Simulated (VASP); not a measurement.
# CaTiS2 (P1) in VASP: a series of runs

The runs below take CaTiS2 through single point, with PBE.

All numbers are computed with VASP 6.6.1; they aren't measurements. Logs are shortened: lines on timing, memory, paths and dates and some standing lists are left out, and cuts for length are marked.

## 1. The cell of the first run

The typed cell holds 4 atoms: a = 3.645 Å, b = 3.645 Å, c = 6.542 Å, α = 90.00°, β = 90.00°, γ = 120.00°.

## 2. Single point, PBE

Input file INCAR:

```
SYSTEM = CaTiS2
ALGO = Normal ; EDIFF = 1E-6
ENCUT = 500 ; GGA = PE
GGA_COMPAT = .FALSE. ; ISIF = 2
ISMEAR = 1 ; LASPH = .TRUE.
LCHARG = .FALSE. ; LREAL = .FALSE.
LWAVE = .FALSE. ; NBANDS = 25
NELM = 120 ; PREC = Accurate
SIGMA = 0.05
```

Input file KPOINTS:

```
k-points
0
G
  10 10 5
  0 0 0
```

Input file POSCAR:

```
CaTiS2
1.0
    3.6451379062      0.0000000000      0.0000000000
   -1.8225689531      3.1567820271      0.0000000000
    0.0000000000      0.0000000000      6.5415020000
Ti Ca S
1 1 2
Direct
   -0.0068820000      0.0013060000      0.0014860000
   -0.0002990000      0.0008700000      0.5045340000
    0.6787160000      0.3383800000      0.2243790000
    0.3428630000      0.6695410000      0.7836090000
```

Potentials or basis: VASP PAW PBE potentials, release 64 (Ti_sv, Ca_sv, S).

Run with:

```
cat potpaw_PBE.64/Ti_sv/POTCAR potpaw_PBE.64/Ca_sv/POTCAR potpaw_PBE.64/S/POTCAR > POTCAR
mpirun -np 1 vasp_std > vasp.out
```

OUTCAR:

```text
SYSTEM = CaTiS2
   EDIFF = 1E-6
   ENCUT = 500
   GGA = PE
   ISIF = 2
   ISMEAR = 1
   LASPH = .TRUE.
   LREAL = .FALSE.
   NELM = 120
   PREC = Accurate

 ion  position               nearest neighbor table
   1  0.993  0.001  0.001-   4 2.50   3 2.52   4 2.55   3 2.55   4 2.58   3 2.61
   2  1.000  0.001  0.505-   4 2.76   3 2.77   3 2.78   4 2.79   4 2.80   3 2.82
   3  0.679  0.338  0.224-   1 2.52   1 2.55   1 2.61   2 2.77   2 2.78   2 2.82
   4  0.343  0.670  0.784-   1 2.50   1 2.55   1 2.58   2 2.76   2 2.79   2 2.80

  LATTYP: Found a hexagonal cell.
 ALAT       =     3.6451379062
 C/A-ratio  =     1.7945828576

  Lattice vectors:

 A1 = (   3.6451379062,   0.0000000000,   0.0000000000)
 A2 = (  -1.8225689531,   3.1567820271,   0.0000000000)
 A3 = (   0.0000000000,   0.0000000000,   6.5415020000)

Analysis of symmetry for initial positions (statically):
=====================================================================
 Subroutine PRICEL returns:
 Original cell was already a primitive cell.

 Routine SETGRP: Setting up the symmetry group for a
 hexagonal supercell.

 Subroutine GETGRP returns: Found  1 space group operations
 (whereof  1 operations were pure point group operations)
 out of a pool of 24 trial point group operations.

The static configuration has the point symmetry C_1 .

Analysis of symmetry for dynamics (positions and initial velocities):
=====================================================================
 Subroutine PRICEL returns:
 Original cell was already a primitive cell.

 Routine SETGRP: Setting up the symmetry group for a
 hexagonal supercell.

 Subroutine GETGRP returns: Found  1 space group operations
 (whereof  1 operations were pure point group operations)
 out of a pool of 24 trial point group operations.

The dynamic configuration has the point symmetry C_1 .

 Subroutine INISYM returns: Found  1 space group operations
 (whereof  1 operations are pure point group operations),
 and found     1 'primitive' translations

----------------------------------------------------------------------------------------

                                     Primitive cell

  volume of cell :      75.2724

  direct lattice vectors                    reciprocal lattice vectors
[... 88 lines left out ...]
   LASPH  =      T    aspherical Exc in radial PAW
   ENCUT  =  500.0 eV  36.75 Ry    6.06 a.u.   6.65  6.65 11.93*2*pi/ulx,y,z
   NELM   =    120;   NELMIN=  2; NELMDL= -5     # of ELM steps
   EDIFF  = 0.1E-05   stopping-criterion for ELM
   LREAL  =      F    real-space projection
   EDIFFG = 0.1E-04   stopping-criterion for IOM
   NSW    =      0    number of steps for IOM
   IBRION =     -1    ionic relax: 0-MD 1-quasi-New 2-CG
   NFREE  =      0    steps in history (QN), initial steepest desc. (CG)
   ISIF   =      2    stress and relaxation
   ISYM   =      2    0-nonsym 1-usesym 2-fastsym
   POTIM  = 0.5000    time-step for ionic-motion
   TEBEG  =    0.0;   TEEND  =   0.0 temperature during run
   PSTRESS=    0.0 pullay stress
   NELECT =      34.0000    total number of electrons
   NUPDOWN=      -1.0000    fix difference up-down
   EMIN   =  10.00;   EMAX   =-10.00  energy-range for DOS
   EFERMI =   0.00;   METHOD = LEGACY
   ISMEAR =     1;   SIGMA  =   0.05  broadening in eV -4-tet -1-fermi 0-gaus
   EFERMI_NEDOS =   21; number of points for ismear=-14 and -15
   IALGO  =     38    algorithm
   IMIX   =      4    mixing-type and parameters
     AMIX     =   0.40;   BMIX     =  1.00
     AMIX_MAG =   1.60;   BMIX_MAG =  1.00
  volume/ion in A,a.u.               =      18.82       126.99
  Fermi-wavevector in a.u.,A,eV,Ry     =   1.256095  2.373675 21.466924  1.577774
  Thomas-Fermi vector in A             =   2.389820
   LORBIT       =      0    0 simple, 1 ext, 2 COOP (PROOUT), +10 PAW based schemes
   GGA     = PE    functional components
   LHFCALC =     F    Hartree Fock is set to
   AEXX    =    0.0000 exact exchange contribution
   IVDW    =     0    specifies the selected vdW correction
   LEPSILON=     F    determine dielectric tensor
   LRPA    =     F    only Hartree local field effects (RPA)
 non-spin polarized calculation
 Methfessel and Paxton  Order N= 1 SIGMA  =   0.05
  energy-cutoff  :      500.00
  volume of cell :       75.27
 maximum number of plane-waves:      1943
   NGX = 13   NGY = 13   NGZ = 23

 number of electron      34.0000001 magnetization

 Free energy of the ion-electron system (eV)
  ---------------------------------------------------
  ext. energy  EPLUGINS =         0.00000000
  ---------------------------------------------------
  free energy    TOTEN  =       -24.18917895 eV

  energy without entropy =      -24.18931670  energy(sigma->0) =      -24.18922487

 E-fermi :   7.3098     XC(G=0): -10.3547

 val. band max:        7.3095557870   @ k =   0.1000  -0.0000   0.2000
 cond. band min:       7.3131555918   @ k =   0.2000  -0.1000   0.4000
 fundamental gap:      0.0035998048
 Fermi energy:         7.3098069790

 k-point     1 :       0.0000    0.0000    0.0000
  band No.  band energies     occupation
      1     -50.4551      2.00000
      2     -34.0208      2.00000
      3     -26.7872      2.00000
      4     -26.7830      2.00000
      5     -26.5762      2.00000
      6     -15.1112      2.00000
[... 661 lines left out ...]
     24      11.0287      0.00000
     25      11.4780      0.00000

 [... further k-points ...]

------------------------ aborting loop because EDIFF is reached ----------------------------------------

  FORCE on cell =-STRESS in cart. coord.  units (eV):
  Direction    XX          YY          ZZ          XY          YZ          ZX
  --------------------------------------------------------------------------------------
  -------------------------------------------------------------------------------------
  Total        0.1260662      0.1232408      0.2481959      0.0113884      0.0148431      0.0138244
  in kB        2.6833251      2.6231852      5.2828616      0.2424036      0.3159361      0.2942529
  external PRESSURE =       3.5297907 kB  Pullay stress =       0.0000000 kB

 VOLUME and BASIS-vectors are now :
 -----------------------------------------------------------------------------
  energy-cutoff  :      500.00
  volume of cell :       75.27
      direct lattice vectors                 reciprocal lattice vectors
     3.645137906  0.000000000  0.000000000     0.274338043  0.158389143  0.000000000
    -1.822568953  3.156782027  0.000000000     0.000000000  0.316778286  0.000000000
     0.000000000  0.000000000  6.541502000     0.000000000  0.000000000  0.152870090

 POSITION                                       TOTAL-FORCE (eV/Angst)
 -----------------------------------------------------------------------------------
      3.61767      0.00412      0.00972         0.382919      0.052470      0.187408
      3.64246      0.00275      3.30041         0.126974      0.036390     -0.086176
      1.85729      1.06819      1.46778        -0.256573     -0.046938     -0.086172
      0.02950      2.11359      5.12598        -0.253319     -0.041921     -0.015060
 -----------------------------------------------------------------------------------
    total drift:                                0.000135      0.000061     -0.000295

  FREE ENERGIE OF THE ION-ELECTRON SYSTEM (eV)
  ---------------------------------------------------
  free  energy   TOTEN  =       -24.1891789507 eV

  energy  without entropy=      -24.1893166956  energy(sigma->0) =      -24.18922487
```

stdout:

```text
POSCAR found type information on POSCAR TiCaS
 POSCAR found :  3 types and       4 ions
 scaLAPACK will be used
 LDA part: xc-table for (Slater+PW92), standard interpolation
 POSCAR, INCAR and KPOINTS ok, starting setup
 FFT: planning ... GRIDC
 FFT: planning ... GRID_SOFT
 FFT: planning ... GRID
 WAVECAR not read
 entering main loop
```

It took 12 min on 1 thread of Intel Xeon 8259CL, shared host; peak memory 0.54 GiB.

What came out:

| Quantity | Value |
| --- | --- |
| Free energy | -24.1892 eV |
| Pressure | 0.4 GPa |
| Largest force | 0.430 eV/Å |
| Band gap on the k mesh | zero (bands 17 and 18 overlap by 0.42 eV) |

Forces on the atoms (eV/Å):
```
Ti   0.383  0.052  0.187
Ca   0.127  0.036 -0.086
S   -0.257 -0.047 -0.086
S   -0.253 -0.042 -0.015
```

Levels at points of the mesh, in eV from the Fermi level:
```tsv
k point	band 15	band 16	band 17	band 18	band 19	band 20
(0.00, 0.00, 0.00)	-2.35	-2.34	-0.96	-0.15	-0.14	0.93
(0.50, 0.00, 0.00)	-4.24	-3.50	-1.17	0.65	0.81	1.08
(0.00, 0.50, 0.00)	-4.22	-3.51	-1.15	0.65	0.81	1.08
(0.50, 0.50, 0.00)	-4.24	-3.50	-1.16	0.65	0.81	1.08
```

## 3. Single point, PBE

Input file INCAR:

```
SYSTEM = CaTiS2
  PREC = Accurate
  ENCUT = 500
  EDIFF = 1E-6
  ISMEAR = 1
  SIGMA = 0.05
  LREAL = .FALSE.
  LASPH = .TRUE.
  NELM = 120
  ALGO = Normal
  ISIF = 2
  LWAVE = .FALSE.
  LCHARG = .TRUE.
  GGA = PE
  LELF = .TRUE.
  LVHAR = .TRUE.
  NBANDS = 25
  GGA_COMPAT = .FALSE.
```

Input file KPOINTS:

```
regular mesh
0
G
  12 12 6
  0 0 0
```

POSCAR is that of step 2.

Potentials or basis: VASP PAW PBE potentials, release 64 (Ti_sv, Ca_sv, S).

Run with:

```
cat potpaw_PBE.64/Ti_sv/POTCAR potpaw_PBE.64/Ca_sv/POTCAR potpaw_PBE.64/S/POTCAR > POTCAR
mpirun -np 1 vasp_std > vasp.out
```

Wall time 20 min (1 thread of Intel Xeon 8259CL, shared host); peak memory 0.81 GiB.

Results (log left out):

```yaml
Free_energy: -24.1834 eV
Pressure: 0.4 GPa
Largest_force: 0.448 eV/Å
Band_gap_on_the_k_mesh: zero (bands 17 and 18 overlap by 0.57 eV)
```

Forces in eV/Å, atoms in the order of the input:
```
Ti   0.400  0.055  0.194
Ca   0.124  0.036 -0.085
S   -0.263 -0.047 -0.092
S   -0.261 -0.045 -0.017
```

Levels at points of the mesh, in eV from the Fermi level:
```
           k point  band 15  band 16  band 17  band 18  band 19  band 20
(0.00, 0.00, 0.00)    -2.38    -2.37    -0.99    -0.18    -0.17     0.90
(0.50, 0.00, 0.00)    -4.27    -3.53    -1.20     0.62     0.79     1.05
(0.00, 0.50, 0.00)    -4.25    -3.54    -1.18     0.62     0.79     1.05
(0.50, 0.50, 0.00)    -4.27    -3.53    -1.19     0.62     0.79     1.06
(0.00, 0.00, 0.50)    -2.89    -2.87    -0.06    -0.06     0.16     1.33
(0.50, 0.00, 0.50)    -4.04    -3.81    -0.77     0.52     0.81     1.06
(0.00, 0.50, 0.50)    -4.03    -3.80    -0.77     0.51     0.81     1.05
(0.50, 0.50, 0.50)    -4.06    -3.78    -0.77     0.52     0.81     1.06
```
